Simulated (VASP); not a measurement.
Here is a VASP 6.6.1 calculation.

File INCAR:

```
SYSTEM = SrO
PREC = Accurate
ENCUT = 520
EDIFF = 1E-8
ISMEAR = 0
SIGMA = 0.01
LREAL = .False.
LASPH = .True.
NELM = 100
ALGO = Normal
ISIF = 2
LWAVE = .False.
LCHARG = .False.
GGA = PE
LEPSILON = .True.
```

The input KPOINTS:

```
regular mesh
0
Gamma
  6 6 4
  0 0 0
```

Contents of POSCAR:

```
SrO
1.0
    4.2700252752      0.0000000000      0.0000000000
   -2.1350126376      3.6979503631      0.0000000000
    0.0000000000      0.0000000000      5.1444569814
Sr O
2 2
Direct
    0.3333333333      0.6666666667      0.2500000000
    0.6666666667      0.3333333333      0.7500000000
    0.6666666667      0.3333333333      0.2500000000
    0.3333333333      0.6666666667      0.7500000000
```

Potentials or basis: VASP PAW PBE potentials, release 64 (Sr_sv, O).

Run with:

```console
$ cat potpaw_PBE.64/Sr_sv/POTCAR potpaw_PBE.64/O/POTCAR > POTCAR
$ mpirun -np 1 vasp_std > vasp.out
```

(1) Predict the electronic dielectric tensor (diagonal).

(2) Estimate the Born charges (mean of the diagonal).

(3) Estimate the band gap on the k mesh.

Results:

(1) 3.35, 3.35, 3.45.

(2) Sr +2.21; O -2.21 e.

(3) 2.64 eV.

Time and hardware: the VASP run behind this (4 atoms in its input) needed 3.8 min on one MPI rank of Intel Xeon 6975P-C (Granite Rapids). The host was shared with other jobs.
